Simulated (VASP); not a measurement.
Wanted: the native input for a VASP 6.6.1 run.

| Item | Value |
| --- | --- |
| Task | single point |
| Functional | PBE |
| Potentials or basis | VASP PAW PBE potentials, release 64 (Zn, O) |
| Cutoff | 520 eV |
| k mesh | 3 × 4 × 3 |
| Occupations | fermi-dirac, width 0.05 eV |
| Spin | no spin polarisation |
| Dipole correction | no |
| Further INCAR settings | ALGO = Normal; EDIFF = 1e-06; NBANDS = 46 |

The structure of ZnO lies in POSCAR:

```
ZnO
1.0
    4.9623180000      2.8638550000      0.0025920000
   -1.6540370000      2.8637360000     -0.0076320000
    0.0081820000     -0.0093810000      5.3110150000
Zn O
4 4
Direct
    0.1581723731      0.5546137072      0.0333632703
    0.6638757751      0.9436486067      0.9720119714
    0.3489704556      0.9850070032      0.5372347926
    0.8215504816      0.4546726052      0.5297689053
    0.1520687304      0.5582836574      0.3847992632
    0.6648532134     -0.0064652402      0.3446816395
    0.3533281088      0.0254006394      0.8866002132
    0.8423639442      0.4872656738      0.9222305726
```

One way to write it, as run:

INCAR

```
  PREC = Accurate
  ENCUT = 520
  EDIFF = 1E-6
  ISMEAR = -1
  SIGMA = 0.05
  LREAL = F
  LASPH = T
  NELM = 100
  ALGO = Normal
  ISIF = 2
  LWAVE = F
  LCHARG = F
  GGA = PE
  NBANDS = 46
```

KPOINTS

```
Automatic mesh
0
Gamma
  3 4 3
```

Potentials or basis: VASP PAW PBE potentials, release 64 (Zn, O).

The run is started by

```bash
$ cat potpaw_PBE.64/Zn/POTCAR potpaw_PBE.64/O/POTCAR > POTCAR
$ mpirun -np 1 vasp_std > vasp.out
```

Results of the run:

```yaml
Pressure: 1.5 GPa
Largest_force: 2.391 eV/Å
Band_gap_on_the_k_mesh: 0.59 eV, direct
```

Caveat: the k points lie up to 0.47 Å⁻¹ apart; forces of over 1 eV/Å act on the atoms, so gaps and moduli don't describe the material at rest.

Run time: 69 s on 1 thread of Intel(R) Xeon(R) 6975P-C (Granite Rapids), on a shared host, peak memory 0.24 GiB.
